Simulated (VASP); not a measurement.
# H4C17 in VASP: further runs

Runs on H4C17. Level: LDA. Tasks: single point.

Program: VASP 6.6.1. These are calculated values, not measurements. Logs are shortened: lines on timing, memory, paths and dates and some standing lists are left out, and cuts for length are marked.

## (1) The cell of the first run

The cell holds a slab with vacuum, 21 atoms: a = 5.049 Å, b = 5.049 Å, c = 16.676 Å, α = 90.00°, β = 90.00°, γ = 60.00°.

## (2) Single point, LDA, collinear spin

INCAR reads:

```
  PREC = Accurate
  ENCUT = 520
  EDIFF = 1E-6
  ISMEAR = -1
  SIGMA = 0.05
  LREAL = Auto
  LASPH = True
  NELM = 150
  ALGO = Normal
  ISIF = 2
  LWAVE = False
  LCHARG = False
  ISPIN = 2
  MAGMOM = 0 0 0 0 0 0 0 0 0 0 0 0 0 0 0 0 0 0 -0.24 0 0.21
  LORBIT = 11
  GGA = CA
  NBANDS = 56
```

KPOINTS reads:

```
regular mesh
0
Gamma
  2 2 1
```

POSCAR reads:

```
H4C17
1.0
    5.0487420000      0.0000000000      0.0000000000
    2.5243710000      4.3723390000      0.0000000000
    0.0000000000      0.0000000000     16.6764260000
H C
4 17
Direct
    0.1666721879      0.1666613682      0.0599648870
    0.6666779319      0.1666613682      0.0599648870
    0.1666715721      0.6666683439      0.0599648870
    0.6666575092      0.6666683439      0.0599648870
    0.1666721879      0.1666613682      0.1259262626
    0.6666779319      0.1666613682      0.1259262626
    0.1666715721      0.6666683439      0.1259262626
    0.6666575092      0.6666683439      0.1259262626
   -0.1666613682      0.3333227364      0.1568261689
    0.3333443758      0.3333227364      0.1568261689
   -0.1666619840      0.8333297121      0.1568261689
    0.3333437600      0.8333297121      0.1568261689
   -0.1870881618      0.3388804025      0.2544130259
    0.3005590341      0.3486234713      0.2530098476
   -0.1972868322      0.8444679152      0.2558102078
    0.2937268084      0.8355939464      0.2386722431
   -0.0184601775      0.0127163058      0.2775834582
    0.4567055117      0.0103834584      0.2777153810
   -0.0296446052      0.5223748662      0.2744952666
    0.4715603882      0.5219174451      0.2752208417
    0.2962038002      0.8469608601      0.3331349295
```

Potentials or basis: VASP PAW LDA potentials, release 64 (H, C).

On the command line:

```sh
cat potpaw_LDA.64/H/POTCAR potpaw_LDA.64/C/POTCAR > POTCAR
mpirun -np 1 vasp_std > vasp.out
```

OUTCAR:

```text
PREC = Accurate
   ENCUT = 520
   EDIFF = 1E-6
   ISMEAR = -1
   LREAL = Auto
   LASPH = True
   NELM = 150
   ISIF = 2
   ISPIN = 2
   LORBIT = 11
   GGA = CA

 ion  position               nearest neighbor table
   1  0.167  0.167  0.060-   5 1.10
   2  0.667  0.167  0.060-   6 1.10
   3  0.167  0.667  0.060-   7 1.10
   4  0.667  0.667  0.060-   8 1.10
   5  0.167  0.167  0.126-   1 1.10  12 1.55   9 1.55  10 1.55
   6  0.667  0.167  0.126-   2 1.10   9 1.55  11 1.55  10 1.55
   7  0.167  0.667  0.126-   3 1.10  11 1.55  12 1.55  10 1.55
   8  0.667  0.667  0.126-   4 1.10  12 1.55  11 1.55   9 1.55
   9  0.833  0.333  0.157-   6 1.55   5 1.55   8 1.55  13 1.63
  10  0.333  0.333  0.157-   6 1.55   5 1.55   7 1.55  14 1.61
  11  0.833  0.833  0.157-   6 1.55   7 1.55   8 1.55  15 1.66
  12  0.333  0.833  0.157-  16 1.38   8 1.55   5 1.55   7 1.55
  13  0.813  0.339  0.254-  17 1.48  19 1.53  20 1.53   9 1.63
  14  0.301  0.349  0.253-  19 1.49  18 1.54  20 1.55  10 1.61
  15  0.803  0.844  0.256-  19 1.44  18 1.56  17 1.56  11 1.66
  16  0.294  0.836  0.239-  12 1.38  20 1.50  17 1.52  21 1.58  18 1.61
  17  0.982  0.013  0.278-  13 1.48  16 1.52  15 1.56  21 1.66
  18  0.457  0.010  0.278-  14 1.54  15 1.56  16 1.61  21 1.69
  19  0.970  0.522  0.274-  15 1.44  14 1.49  13 1.53
  20  0.472  0.522  0.275-  16 1.50  13 1.53  14 1.55  21 1.72
  21  0.296  0.847  0.333-  16 1.58  17 1.66  18 1.69  20 1.72

  LATTYP: Found a hexagonal cell.
 ALAT       =     5.0487421480
 C/A-ratio  =     3.3030853055

  Lattice vectors:

 A1 = (  -2.5243710000,  -4.3723390000,   0.0000000000)
 A2 = (   5.0487420000,   0.0000000000,   0.0000000000)
 A3 = (   0.0000000000,   0.0000000000,  16.6764260000)

Analysis of symmetry for initial positions (statically):
=====================================================================
 Subroutine PRICEL returns:
 Original cell was already a primitive cell.

 Routine SETGRP: Setting up the symmetry group for a
 hexagonal supercell.

 Subroutine GETGRP returns: Found  1 space group operations
 (whereof  1 operations were pure point group operations)
 out of a pool of 24 trial point group operations.

The static configuration has the point symmetry C_1 .

Analysis of symmetry for dynamics (positions and initial velocities):
=====================================================================
 Subroutine PRICEL returns:
 Original cell was already a primitive cell.

 Routine SETGRP: Setting up the symmetry group for a
 hexagonal supercell.

 Subroutine GETGRP returns: Found  1 space group operations
 (whereof  1 operations were pure point group operations)
 out of a pool of 24 trial point group operations.

The dynamic configuration has the point symmetry C_1 .

Analysis of structural, dynamic, and magnetic symmetry:
=====================================================================
 Subroutine PRICEL returns:
 Original cell was already a primitive cell.

 Routine SETGRP: Setting up the symmetry group for a
 hexagonal supercell.

 Subroutine GETGRP returns: Found  1 space group operations
 (whereof  1 operations were pure point group operations)
 out of a pool of 24 trial point group operations.

The overall configuration has the point symmetry C_1 .

 Subroutine INISYM returns: Found  1 space group operations
 (whereof  1 operations are pure point group operations),
 and found     1 'primitive' translations

----------------------------------------------------------------------------------------

                                     Primitive cell

  volume of cell :     368.1290

  direct lattice vectors                    reciprocal lattice vectors
     5.048742000  0.000000000  0.000000000     0.198069143 -0.114355268  0.000000000
     2.524371000  4.372339000  0.000000000     0.000000000  0.228710537  0.000000000
     0.000000000  0.000000000 16.676426000     0.000000000  0.000000000  0.059964887

  length of vectors
     5.048742000  5.048742148 16.676426000     0.228710544  0.228710537  0.059964887

  position of ions in fractional coordinates (direct lattice)
     0.166672188  0.166661368  0.059964887
     0.666677932  0.166661368  0.059964887
     0.166671572  0.666668344  0.059964887
[... 78 lines left out ...]
   dimension x,y,z NGX =    40 NGY =   40 NGZ =  126
   dimension x,y,z NGXF=    80 NGYF=   80 NGZF=  252
   ions per type =               4  17
   NGX,Y,Z   is equivalent  to a cutoff of  13.17, 13.17, 12.56 a.u.
   NGXF,Y,Z  is equivalent  to a cutoff of  26.34, 26.34, 25.12 a.u.
 SYSTEM =  unknown system
   PREC   = accura    normal or accurate (medium, high low for compatibility)
   ISTART =      0    job   : 0-new  1-cont  2-samecut
   ICHARG =      2    charge: 1-file 2-atom 10-const
   ISPIN  =      2    spin polarized calculation?
   LNONCOLLINEAR =      F non collinear calculations
   LSORBIT =      F    spin-orbit coupling
   LASPH  =      T    aspherical Exc in radial PAW
   ENCUT  =  520.0 eV  38.22 Ry    6.18 a.u.   9.39  9.39 31.01*2*pi/ulx,y,z
   NELM   =    150;   NELMIN=  2; NELMDL= -5     # of ELM steps
   EDIFF  = 0.1E-05   stopping-criterion for ELM
   LREAL  =      T    real-space projection
   EDIFFG = 0.1E-04   stopping-criterion for IOM
   NSW    =      0    number of steps for IOM
   IBRION =     -1    ionic relax: 0-MD 1-quasi-New 2-CG
   NFREE  =      0    steps in history (QN), initial steepest desc. (CG)
   ISIF   =      2    stress and relaxation
   ISYM   =      2    0-nonsym 1-usesym 2-fastsym
   POTIM  = 0.5000    time-step for ionic-motion
   TEBEG  =    0.0;   TEEND  =   0.0 temperature during run
   PSTRESS=    0.0 pullay stress
   NELECT =      72.0000    total number of electrons
   NUPDOWN=      -1.0000    fix difference up-down
   EMIN   =  10.00;   EMAX   =-10.00  energy-range for DOS
   EFERMI =   0.00;   METHOD = LEGACY
   ISMEAR =    -1;   SIGMA  =   0.05  broadening in eV -4-tet -1-fermi 0-gaus
   EFERMI_NEDOS =   21; number of points for ismear=-14 and -15
   IALGO  =     38    algorithm
   IMIX   =      4    mixing-type and parameters
     AMIX     =   0.40;   BMIX     =  1.00
     AMIX_MAG =   1.60;   BMIX_MAG =  1.00
  volume/ion in A,a.u.               =      17.53       118.30
  Fermi-wavevector in a.u.,A,eV,Ry     =   0.950282  1.795772 12.286540  0.903035
  Thomas-Fermi vector in A             =   2.078644
   LORBIT       =     11    0 simple, 1 ext, 2 COOP (PROOUT), +10 PAW based schemes
   GGA     = CA    functional components
   LHFCALC =     F    Hartree Fock is set to
   AEXX    =    0.0000 exact exchange contribution
   IVDW    =     0    specifies the selected vdW correction
   LEPSILON=     F    determine dielectric tensor
   LRPA    =     F    only Hartree local field effects (RPA)
 spin polarized calculation
  energy-cutoff  :      520.00
  volume of cell :      368.13
 maximum number of plane-waves:      9915
 NGX is ok and might be reduce to    40

 number of electron      72.0000002 magnetization      -0.0000437

 Free energy of the ion-electron system (eV)
  ---------------------------------------------------
  ext. energy  EPLUGINS =         0.00000000
  ---------------------------------------------------
  free energy    TOTEN  =      -175.67492417 eV

  energy without entropy =     -175.63859881  energy(sigma->0) =     -175.65676149

 E-fermi :   0.3175     XC(G=0):  -5.0266

 val. band max:        0.2323431674   @ k =   0.5000   0.5000   0.0000
 cond. band min:       0.3864534457   @ k =   0.0000   0.0000   0.0000
 fundamental gap:      0.1541102783
 Fermi energy:         0.3174935037

 spin component 1

 k-point     1 :       0.0000    0.0000    0.0000
  band No.  band energies     occupation
      1     -21.9578      1.00000
      2     -19.4820      1.00000
      3     -17.1219      1.00000
      4     -15.8616      1.00000
      5     -15.6623      1.00000
      6     -15.3894      1.00000
[... 193 lines left out ...]
     47       5.8821      0.00000
     48       6.0475      0.00000
 Fermi energy:         0.3174935037

 spin component 2

 k-point     1 :       0.0000    0.0000    0.0000
  band No.  band energies     occupation
      1     -21.9578      1.00000
      2     -19.4820      1.00000
      3     -17.1219      1.00000
      4     -15.8616      1.00000
      5     -15.6623      1.00000
      6     -15.3894      1.00000
[... 193 lines left out ...]
     47       5.8827      0.00000
     48       6.0478      0.00000
 [bands above 48 left out]

------------------------ aborting loop because EDIFF is reached ----------------------------------------

  FORCE on cell =-STRESS in cart. coord.  units (eV):
  Direction    XX          YY          ZZ          XY          YZ          ZX
  --------------------------------------------------------------------------------------
  -------------------------------------------------------------------------------------
  Total      -15.4882245    -13.0429359      4.6857194      1.0243788     -4.1805258      5.5896224
  in kB      -67.4081229    -56.7656946     20.3932704      4.4583193    -18.1945580     24.3272528
  external PRESSURE =     -34.5935157 kB  Pullay stress =       0.0000000 kB

 VOLUME and BASIS-vectors are now :
 -----------------------------------------------------------------------------
  energy-cutoff  :      520.00
  volume of cell :      368.13
      direct lattice vectors                 reciprocal lattice vectors
     5.048742000  0.000000000  0.000000000     0.198069143 -0.114355268  0.000000000
     2.524371000  4.372339000  0.000000000     0.000000000  0.228710537  0.000000000
     0.000000000  0.000000000 16.676426000     0.000000000  0.000000000  0.059964887

 POSITION                                       TOTAL-FORCE (eV/Angst)
 -----------------------------------------------------------------------------------
      1.26220      0.72870      1.00000        -0.060012      0.010975     -0.280142
      3.78660      0.72870      1.00000        -0.060876      0.044416     -0.453975
      2.52440      2.91490      1.00000        -0.089795      0.029496     -0.300843
      5.04870      2.91490      1.00000        -0.100993      0.038638     -0.261999
      1.26220      0.72870      2.10000         0.002888      0.302407      1.652658
      3.78660      0.72870      2.10000        -0.010466     -0.043898      1.693630
[... 13 lines left out ...]
      3.69830      2.28200      4.58970        -1.456652     -0.031926      1.060078
      3.63350      3.70320      5.55550         1.250303      0.404643      0.000744
 -----------------------------------------------------------------------------------
    total drift:                                0.006744      0.011576     -0.046487

  FREE ENERGIE OF THE ION-ELECTRON SYSTEM (eV)
  ---------------------------------------------------
  free  energy   TOTEN  =      -175.6749241727 eV

  energy  without entropy=     -175.6385988083  energy(sigma->0) =     -175.65676149

 total charge

# of ion       s       p       d       tot
------------------------------------------
    1        0.631   0.045   0.000   0.675
    2        0.633   0.045   0.000   0.677
    3        0.630   0.045   0.000   0.675
    4        0.630   0.045   0.000   0.675
    5        0.825   1.767   0.000   2.592
    6        0.825   1.766   0.000   2.590
[... 13 lines left out ...]
   20        0.811   1.686   0.000   2.497
   21        0.890   1.354   0.000   2.244
--------------------------------------------------
tot         16.521  29.375   0.000  45.896

 magnetization (x)

# of ion       s       p       d       tot
------------------------------------------
    1        0.000  -0.000   0.000   0.000
    2       -0.000   0.000   0.000  -0.000
    3        0.000  -0.000   0.000   0.000
    4        0.000  -0.000   0.000   0.000
    5        0.000   0.000   0.000   0.000
    6        0.000   0.000   0.000   0.000
[... 13 lines left out ...]
   20       -0.000  -0.000   0.000  -0.000
   21       -0.000  -0.000   0.000  -0.000
--------------------------------------------------
tot         -0.000  -0.000   0.000  -0.000
```

It took 7.2 min on 1 thread of Oxide Virtual Turin-like, shared host; peak memory 0.4 GiB.

Results:

```yaml
Free_energy: -175.6749 eV
Largest_force: 6.236 eV/Å
Band_gap_on_the_k_mesh: 0.15 eV (least direct gap 0.27 eV)
Net_moment: 0.00 μB per cell
Valence_electrons_inside_the_program's_atomic_spheres: H 0.68; C 2.59, 2.52, 2.53, 2.51, 2.65, 2.54, 2.73, 2.45, 2.57, 2.50, 2.24 (each value once)
```

Forces on the atoms (eV/Å):
```
H   -0.060  0.011 -0.280
H   -0.061  0.044 -0.454
H   -0.090  0.029 -0.301
H   -0.101  0.039 -0.262
C    0.003  0.302  1.653
C   -0.010 -0.044  1.694
C   -0.422 -0.276  1.402
C    0.217 -0.128  2.109
C   -0.765  0.040 -0.889
C   -0.403  0.156 -1.090
C   -0.805  0.821 -0.910
C   -0.501  0.439 -6.201
C    1.619  2.746 -0.139
C    0.051  0.104  0.923
C    0.243  0.115 -0.125
C    2.385  0.741  0.445
C   -0.502 -2.432  0.411
C   -0.178 -0.966  0.766
C   -0.413 -2.115  0.186
C   -1.457 -0.032  1.060
C    1.250  0.405  0.001
```

Caveat: the k points lie up to 0.72 Å⁻¹ apart; there is no dipole correction, which matters where the two faces differ.

## (3) Single point, LDA, collinear spin

INCAR: that of step 2 with these lines changed.

```diff
@@ -11,3 +11,3 @@
   LWAVE = False
-  LCHARG = False
+  LCHARG = True
   ISPIN = 2
@@ -16,2 +16,4 @@
   GGA = CA
+  LELF = True
+  LVHAR = True
   NBANDS = 56
```

KPOINTS reads:

```
Automatic mesh
0
Gamma
  2 2 1
```

POSCAR reads:

```
H4C17
1.0
    5.0487420000      0.0000000000      0.0000000000
    2.5243710000      4.3723390000      0.0000000000
    0.0000000000      0.0000000000     16.6764260000
H C
4 17
Direct
    0.1666721879      0.1666613682      0.0599648870
    0.6666779319      0.1666613682      0.0599648870
    0.1666715721      0.6666683439      0.0599648870
    0.6666575092      0.6666683439      0.0599648870
    0.1666721879      0.1666613682      0.1259262626
    0.6666779319      0.1666613682      0.1259262626
    0.1666715721      0.6666683439      0.1259262626
    0.6666575092      0.6666683439      0.1259262626
   -0.1666613682      0.3333227364      0.1568261689
    0.3333443758      0.3333227364      0.1568261689
   -0.1666619840      0.8333297121      0.1568261689
    0.3333437600      0.8333297121      0.1568261689
   -0.2094492016      0.3486234713      0.2555643517
    0.2942038744      0.3408930552      0.2598398482
   -0.1861282211      0.8226260590      0.2568176179
    0.3086428056      0.8524270419      0.2404112248
   -0.0120386165      0.0036364975      0.2788607103
    0.4628479728      0.0000000000      0.2843594905
   -0.0336981599      0.5100016261      0.2756945643
    0.4476324456      0.5436678172      0.2853489111
    0.2971268803      0.8578703527      0.3378421731
```

Potentials or basis: VASP PAW LDA potentials, release 64 (H, C).

On the command line:

```sh
cat potpaw_LDA.64/H/POTCAR potpaw_LDA.64/C/POTCAR > POTCAR
mpirun -np 1 vasp_std > vasp.out
```

Wall time 5.5 min (1 thread of Oxide Virtual Turin-like, shared host); peak memory 0.41 GiB.

It converged, with:

- Free energy: -175.6199 eV
- Largest force: 5.189 eV/Å
- Band gap on the k mesh: 0.07 eV (least direct gap 0.24 eV)
- Net moment: 0.00 μB per cell
- Valence electrons inside the program's atomic spheres: H 0.67, 0.68 (each value once); C 2.59, 2.50, 2.49, 2.64, 2.47, 2.51, 2.71, 2.46, 2.63, 2.44, 2.28 (each value once)

Forces in eV/Å, atoms in the order of the input:
```
H   -0.097  0.046 -0.326
H   -0.084 -0.011 -0.568
H   -0.036  0.025 -0.323
H   -0.077  0.029 -0.336
C    0.107  0.363  2.112
C   -0.058 -0.008  2.081
C   -0.294 -0.235  2.346
C    0.235 -0.113  1.873
C   -1.606  0.406 -0.588
C   -0.337 -0.090 -0.381
C   -0.879  0.384 -0.729
C   -0.105  0.168 -5.185
C    2.553  0.018  1.219
C    1.295  1.268  0.118
C    1.041  2.887  0.411
C   -1.476 -0.667  0.637
C   -0.478  0.002 -0.099
C    0.695  0.342 -0.972
C   -0.582 -2.343  0.235
C    0.210 -1.872 -1.488
C   -0.028 -0.598 -0.036
```

Levels at points of the mesh, in eV from the valence-band top:
Spin up:
| k point | band 34 | band 35 | band 36 | band 37 | band 38 | band 39 |
| --- | --- | --- | --- | --- | --- | --- |
| (0.00, 0.00, 0.00) | -2.05 | -1.86 | -0.36 | 0.07 | 2.02 | 2.84 |
| (0.50, 0.00, 0.00) | -3.50 | -3.04 | -0.16 | 0.35 | 2.89 | 2.97 |
| (0.50, 0.50, 0.00) | -3.35 | -3.14 | -0.02 | 0.26 | 2.86 | 2.99 |
| (0.00, 0.50, 0.00) | -3.35 | -2.99 | 0.00 | 0.24 | 2.84 | 3.01 |
Spin down:
| k point | band 33 | band 34 | band 35 | band 36 | band 37 | band 38 | band 39 | band 40 |
| --- | --- | --- | --- | --- | --- | --- | --- | --- |
| (0.00, 0.00, 0.00) | -3.01 | -2.05 | -1.86 | -0.36 | 0.07 | 2.02 | 2.84 | 3.63 |
| (0.50, 0.00, 0.00) | -3.61 | -3.50 | -3.04 | -0.16 | 0.35 | 2.89 | 2.97 | 3.72 |
| (0.50, 0.50, 0.00) | -3.79 | -3.35 | -3.14 | -0.02 | 0.26 | 2.86 | 2.99 | 3.51 |
| (0.00, 0.50, 0.00) | -3.66 | -3.35 | -2.99 | 0.00 | 0.24 | 2.84 | 3.01 | 3.58 |

Caveat: the k points lie up to 0.72 Å⁻¹ apart; there is no dipole correction, which matters where the two faces differ.
